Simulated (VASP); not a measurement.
# Nb (Im-3m) in VASP: further runs

Nb is run at these levels: PBEsol; tasks: single point.

Everything below comes from runs of VASP 6.6.1. Logs are shortened: lines on timing, memory, paths and dates and some standing lists are left out, and cuts for length are marked.

## 1. The cell of the first run

It takes space group Im-3m (No. 229, cubic). Conventional cell: a = 3.272 Å, b = 3.272 Å, c = 3.272 Å, α = 90.00°, β = 90.00°, γ = 90.00°. Nb (site symmetry m-3m) has 14 Nb at 2.83 to 3.27 Å within 3.7 Å.

## 2. Single point, PBEsol (17.51 Å³/atom)

File INCAR:

```
SYSTEM = Nb
ALGO = Normal
EDIFF = 1E-6
ENCUT = 500
GGA = PS
GGA_COMPAT = .FALSE.
ISIF = 2
ISMEAR = 0
LASPH = .TRUE.
LCHARG = .FALSE.
LREAL = .FALSE.
LWAVE = .FALSE.
NBANDS = 12
NELM = 120
PREC = Accurate
SIGMA = 0.05
```

File KPOINTS:

```
k-points
0
G
  18 18 18
  0 0 0
```

File POSCAR:

```
Nb
1.0
   -1.6359470266      1.6359470266      1.6359470266
    1.6359470266     -1.6359470266      1.6359470266
    1.6359470266      1.6359470266     -1.6359470266
Nb
1
Direct
    0.0000000000      0.0000000000      0.0000000000
```

Potentials or basis: VASP PAW PBE potentials, release 64 (Nb_sv).

Started as:

```console
$ cat potpaw_PBE.64/Nb_sv/POTCAR > POTCAR
$ mpirun -np 1 vasp_std > vasp.out
```

OUTCAR:

```text
SYSTEM = Nb
   EDIFF = 1E-6
   ENCUT = 500
   GGA = PS
   ISIF = 2
   ISMEAR = 0
   LASPH = .TRUE.
   LREAL = .FALSE.
   NELM = 120
   PREC = Accurate

 ion  position               nearest neighbor table
   1  0.000  0.000  0.000-

  LATTYP: Found a body centered cubic cell.
 ALAT       =     3.2718940532

  Lattice vectors:

 A1 = (  -1.6359470266,   1.6359470266,   1.6359470266)
 A2 = (   1.6359470266,  -1.6359470266,   1.6359470266)
 A3 = (   1.6359470266,   1.6359470266,  -1.6359470266)

Analysis of symmetry for initial positions (statically):
=====================================================================
 Subroutine PRICEL returns:
 Original cell was already a primitive cell.

 Routine SETGRP: Setting up the symmetry group for a
 body centered cubic supercell.

 Subroutine GETGRP returns: Found 48 space group operations
 (whereof 48 operations were pure point group operations)
 out of a pool of 48 trial point group operations.

The static configuration has the point symmetry O_h .

Analysis of symmetry for dynamics (positions and initial velocities):
=====================================================================
 Subroutine PRICEL returns:
 Original cell was already a primitive cell.

 Routine SETGRP: Setting up the symmetry group for a
 body centered cubic supercell.

 Subroutine GETGRP returns: Found 48 space group operations
 (whereof 48 operations were pure point group operations)
 out of a pool of 48 trial point group operations.

The dynamic configuration has the point symmetry O_h .

 Subroutine INISYM returns: Found 48 space group operations
 (whereof 48 operations are pure point group operations),
 and found     1 'primitive' translations

----------------------------------------------------------------------------------------

                                     Primitive cell

  volume of cell :      17.5133

  direct lattice vectors                    reciprocal lattice vectors
    -1.635947027  1.635947027  1.635947027     0.000000000  0.305633368  0.305633368
     1.635947027 -1.635947027  1.635947027     0.305633368  0.000000000  0.305633368
     1.635947027  1.635947027 -1.635947027     0.305633368  0.305633368  0.000000000

  length of vectors
     2.833543369  2.833543369  2.833543369     0.432230854  0.432230854  0.432230854

  position of ions in fractional coordinates (direct lattice)
     0.000000000  0.000000000  0.000000000

  ion indices of the primitive-cell ions
   primitive index   ion index
                 1           1

----------------------------------------------------------------------------------------

 KPOINTS: k-points

Automatic generation of k-mesh.
 Grid dimensions read from file:
 generate k-points for:   18   18   18

 Generating k-lattice:

  Cartesian coordinates                     Fractional coordinates (reciprocal lattice)
     0.000000000  0.016979632  0.016979632     0.055555556  0.000000000  0.000000000
     0.016979632  0.000000000  0.016979632     0.000000000  0.055555556  0.000000000
     0.016979632  0.016979632  0.000000000     0.000000000  0.000000000  0.055555556

  Length of vectors
     0.024012825  0.024012825  0.024012825

  Shift w.r.t. Gamma in fractional coordinates (k-lattice)
     0.000000000  0.000000000  0.000000000

 Subroutine IBZKPT returns following result:
 ===========================================

 Found    195 irreducible k-points:

 Following reciprocal coordinates:
            Coordinates               Weight
  0.000000  0.000000  0.000000      1.000000
  0.055556  0.000000  0.000000     12.000000
  0.111111  0.000000  0.000000     12.000000
  0.166667  0.000000  0.000000     12.000000
  0.222222  0.000000  0.000000     12.000000
  0.277778  0.000000  0.000000     12.000000
[... 16 lines left out ...]
  0.333333  0.111111  0.000000     48.000000
  0.388889  0.111111  0.000000     48.000000
 [... further k-points ...]
   k-points           NKPTS =    195   k-points in BZ     NKDIM =    195   number of bands    NBANDS=     12
   number of dos      NEDOS =    301   number of ions     NIONS =      1
   total plane-waves  NPLWV =  13824
   dimension x,y,z NGX =    24 NGY =   24 NGZ =   24
   dimension x,y,z NGXF=    48 NGYF=   48 NGZF=   48
   ions per type =               1
   NGX,Y,Z   is equivalent  to a cutoff of  14.08, 14.08, 14.08 a.u.
   NGXF,Y,Z  is equivalent  to a cutoff of  28.16, 28.16, 28.16 a.u.
 SYSTEM =  Nb
   PREC   = accura    normal or accurate (medium, high low for compatibility)
   ISTART =      0    job   : 0-new  1-cont  2-samecut
   ICHARG =      2    charge: 1-file 2-atom 10-const
   ISPIN  =      1    spin polarized calculation?
   LNONCOLLINEAR =      F non collinear calculations
   LSORBIT =      F    spin-orbit coupling
   LASPH  =      T    aspherical Exc in radial PAW
   ENCUT  =  500.0 eV  36.75 Ry    6.06 a.u.   5.17  5.17  5.17*2*pi/ulx,y,z
   NELM   =    120;   NELMIN=  2; NELMDL= -5     # of ELM steps
   EDIFF  = 0.1E-05   stopping-criterion for ELM
   LREAL  =      F    real-space projection
   EDIFFG = 0.1E-04   stopping-criterion for IOM
   NSW    =      0    number of steps for IOM
   IBRION =     -1    ionic relax: 0-MD 1-quasi-New 2-CG
   NFREE  =      0    steps in history (QN), initial steepest desc. (CG)
   ISIF   =      2    stress and relaxation
   ISYM   =      2    0-nonsym 1-usesym 2-fastsym
   POTIM  = 0.5000    time-step for ionic-motion
   TEBEG  =    0.0;   TEEND  =   0.0 temperature during run
   PSTRESS=    0.0 pullay stress
   NELECT =      13.0000    total number of electrons
   NUPDOWN=      -1.0000    fix difference up-down
   EMIN   =  10.00;   EMAX   =-10.00  energy-range for DOS
   EFERMI =   0.00;   METHOD = LEGACY
   ISMEAR =     0;   SIGMA  =   0.05  broadening in eV -4-tet -1-fermi 0-gaus
   EFERMI_NEDOS =   21; number of points for ismear=-14 and -15
   IALGO  =     38    algorithm
   IMIX   =      4    mixing-type and parameters
     AMIX     =   0.40;   BMIX     =  1.00
     AMIX_MAG =   1.60;   BMIX_MAG =  1.00
  volume/ion in A,a.u.               =      17.51       118.19
  Fermi-wavevector in a.u.,A,eV,Ry     =   1.482291  2.801123 29.894526  2.197186
  Thomas-Fermi vector in A             =   2.596095
   LORBIT       =      0    0 simple, 1 ext, 2 COOP (PROOUT), +10 PAW based schemes
   GGA     = PS    functional components
   LHFCALC =     F    Hartree Fock is set to
   AEXX    =    0.0000 exact exchange contribution
   IVDW    =     0    specifies the selected vdW correction
   LEPSILON=     F    determine dielectric tensor
   LRPA    =     F    only Hartree local field effects (RPA)
 non-spin polarized calculation
 Gauss-broadening in eV      SIGMA  =   0.05
  energy-cutoff  :      500.00
  volume of cell :       17.51
 maximum number of plane-waves:       466
 NGX is ok and might be reduce to    24

 number of electron      13.0000001 magnetization

 Free energy of the ion-electron system (eV)
  ---------------------------------------------------
  ext. energy  EPLUGINS =         0.00000000
  ---------------------------------------------------
  free energy    TOTEN  =       -10.95249458 eV

  energy without entropy =      -10.95095845  energy(sigma->0) =      -10.95172652

 E-fermi :  11.4236     XC(G=0): -12.7757

 val. band max:       11.4226232025   @ k =   0.2778   0.1111   0.0556
 cond. band min:      11.4267270216   @ k =   0.3333   0.1667   0.1667
 fundamental gap:      0.0041038192
 Fermi energy:        11.4236448675

 k-point     1 :       0.0000    0.0000    0.0000
  band No.  band energies     occupation
      1     -42.7961      2.00000
      2     -18.0481      2.00000
      3     -18.0481      2.00000
      4     -18.0481      2.00000
      5       5.4175      2.00000
      6      11.7965      0.00000
      7      11.7965      0.00000
      8      11.7965      0.00000
      9      14.8010      0.00000
     10      14.8010      0.00000
     11      25.7282      0.00000
     12      25.7282      0.00000

 k-point     2 :       0.0556    0.0000    0.0000
  band No.  band energies     occupation
      1     -42.7880      2.00000
      2     -18.0971      2.00000
      3     -18.0629      2.00000
      4     -18.0486      2.00000
      5       5.5503      2.00000
      6      11.7134      0.00000
      7      11.7774      0.00000
      8      11.9236      0.00000
      9      14.6691      0.00000
     10      14.8006      0.00000
     11      25.8407      0.00000
     12      25.9576      0.00000

 k-point     3 :       0.1111    0.0000    0.0000
  band No.  band energies     occupation
      1     -42.7644      2.00000
      2     -18.2364      2.00000
      3     -18.1050      2.00000
      4     -18.0499      2.00000
      5       5.9303      2.00000
      6      11.4840      0.08801
      7      11.6966      0.00000
      8      12.3004      0.00000
      9      14.3891      0.00000
     10      14.8064      0.00000
     11      26.1208      0.00000
     12      26.6237      0.00000

 k-point     4 :       0.1667    0.0000    0.0000
  band No.  band energies     occupation
      1     -42.7281      2.00000
      2     -18.4454      2.00000
      3     -18.1690      2.00000
      4     -18.0519      2.00000
      5       6.4958      2.00000
      6      11.1577      2.00000
      7      11.5229      0.00499
      8      12.9127      0.00000
      9      14.1900      0.00000
     10      14.8355      0.00000
     11      26.3654      0.00000
     12      27.6827      0.00000

 k-point     5 :       0.2222    0.0000    0.0000
  band No.  band energies     occupation
      1     -42.6833      2.00000
      2     -18.6952      2.00000
      3     -18.2465      2.00000
      4     -18.0544      2.00000
      5       7.1218      2.00000
      6      10.7914      2.00000
      7      11.3428      1.97778
      8      13.7341      0.00000
      9      14.1980      0.00000
     10      14.9050      0.00000
     11      26.2277      0.00000
     12      27.9630      0.00000
[... 228 lines left out ...]
      1     -42.6203      2.00000
      2     -18.9861      2.00000
      3     -18.3454      2.00000
      4     -18.1163      2.00000
      5       7.9515      2.00000
      6      10.4442      2.00000
      7      10.9789      2.00000
      8      14.0336      0.00000
      9      15.2677      0.00000
     10      15.3995      0.00000
     11      25.9362      0.00000
     12      27.2702      0.00000

 k-point    22 :       0.2778    0.1111    0.0000
  band No.  band energies     occupation
      1     -42.5773      2.00000
      2     -19.1865      2.00000
      3     -18.4367      2.00000
      4     -18.1217      2.00000
      5       8.1458      2.00000
      6      10.1636      2.00000
      7      11.3643      1.90656
      8      14.3010      0.00000
      9      15.4762      0.00000
     10      16.4670      0.00000
     11      25.0008      0.00000
     12      26.3098      0.00000

 k-point    23 :       0.3333    0.1111    0.0000
  band No.  band energies     occupation
      1     -42.5420      2.00000
      2     -19.3463      2.00000
      3     -18.5115      2.00000
      4     -18.1255      2.00000
      5       8.0913      2.00000
      6       9.9585      2.00000
      7      12.0228      0.00000
      8      14.5766      0.00000
      9      15.6262      0.00000
     10      17.5729      0.00000
     11      24.2298      0.00000
     12      25.1363      0.00000

 k-point    24 :       0.3889    0.1111    0.0000
  band No.  band energies     occupation
      1     -42.5188      2.00000
      2     -19.4490      2.00000
      3     -18.5603      2.00000
      4     -18.1279      2.00000
      5       7.9867      2.00000
      6       9.8326      2.00000
      7      12.6329      0.00000
      8      14.6989      0.00000
      9      15.8346      0.00000
     10      18.4434      0.00000
     11      23.6607      0.00000
     12      24.2361      0.00000

 [... further k-points ...]

------------------------ aborting loop because EDIFF is reached ----------------------------------------

  FORCE on cell =-STRESS in cart. coord.  units (eV):
  Direction    XX          YY          ZZ          XY          YZ          ZX
  --------------------------------------------------------------------------------------
  -------------------------------------------------------------------------------------
  Total       -0.0401241     -0.0401241     -0.0401241     -0.0000000     -0.0000000     -0.0000000
  in kB       -3.6706925     -3.6706925     -3.6706925     -0.0000000     -0.0000000     -0.0000000
  external PRESSURE =      -3.6706925 kB  Pullay stress =       0.0000000 kB

 VOLUME and BASIS-vectors are now :
 -----------------------------------------------------------------------------
  energy-cutoff  :      500.00
  volume of cell :       17.51
      direct lattice vectors                 reciprocal lattice vectors
    -1.635947027  1.635947027  1.635947027     0.000000000  0.305633368  0.305633368
     1.635947027 -1.635947027  1.635947027     0.305633368  0.000000000  0.305633368
     1.635947027  1.635947027 -1.635947027     0.305633368  0.305633368  0.000000000

 POSITION                                       TOTAL-FORCE (eV/Angst)
 -----------------------------------------------------------------------------------
      0.00000      0.00000      0.00000        -0.000000     -0.000000     -0.000000
 -----------------------------------------------------------------------------------
    total drift:                                0.000000      0.000000     -0.000000

  FREE ENERGIE OF THE ION-ELECTRON SYSTEM (eV)
  ---------------------------------------------------
  free  energy   TOTEN  =       -10.9524945793 eV

  energy  without entropy=      -10.9509584511  energy(sigma->0) =      -10.95172652
```

Wall time 32 s (1 thread of Intel Xeon 8481C, shared host); peak memory 0.16 GiB.

What came out:

```
Free energy            : -10.9525 eV
Pressure               : -0.4 GPa
Band gap on the k mesh : zero (an odd number of electrons rules out a gap without spin polarisation)
```

Caveat: the PAW data sets were made with another functional, which shifts forces and pressure a little.

## 3. Single point, PBEsol (17.44 Å³/atom)

This run uses another cell than the first one, of 17.44 Å³/atom.

File INCAR:

```
PREC     = Accurate       # precision mode
ENCUT    = 500            # plane-wave cutoff, eV
EDIFF    = 1E-6           # SCF threshold, eV
ISMEAR   = 0              # smearing method
SIGMA    = 0.05           # smearing width, eV
LREAL    = False          # projectors in reciprocal space
LASPH    = True           # aspherical terms in the spheres
NELM     = 120            # most SCF steps
ALGO     = Normal         # electronic algorithm
ISIF     = 2              # what is computed and relaxed
LWAVE    = False          # write WAVECAR
LCHARG   = False          # write CHGCAR
GGA      = PS             # functional
NBANDS   = 12             # bands
GGA_COMPAT= False
```

File KPOINTS:

```
Automatic mesh
0
Gamma
  18 18 18
```

File POSCAR:

```
Nb
1.0
   -1.6335084800      1.6335084800      1.6335084800
    1.6335084800     -1.6335084800      1.6335084800
    1.6335084800      1.6335084800     -1.6335084800
Nb
1
Direct
    0.0000000000      0.0000000000      0.0000000000
```

Potentials or basis: VASP PAW PBE potentials, release 64 (Nb_sv).

Started as:

```console
$ cat potpaw_PBE.64/Nb_sv/POTCAR > POTCAR
$ mpirun -np 1 vasp_std > vasp.out
```

It took 17 s on 1 thread of Intel Xeon 8481C, shared host; peak memory 0.17 GiB.

Results (log left out):

* Free energy: -10.9524 eV
* Pressure: 0.5 GPa
* Band gap on the k mesh: zero (an odd number of electrons rules out a gap without spin polarisation)

Levels at points of the mesh, in eV from the Fermi level:
| k point | band 4 | band 5 | band 6 | band 7 | band 8 | band 9 |
| --- | --- | --- | --- | --- | --- | --- |
| (0.00, 0.00, 0.00) | -29.46 | -6.02 | 0.37 | 0.37 | 0.37 | 3.39 |
| (0.50, 0.00, 0.00) | -29.48 | -3.86 | -1.75 | 2.46 | 3.44 | 4.16 |
| (0.50, 0.50, 0.50) | -30.49 | -3.92 | -3.92 | 5.88 | 5.88 | 5.88 |

Caveat: the PAW data sets were made with another functional, which shifts forces and pressure a little.
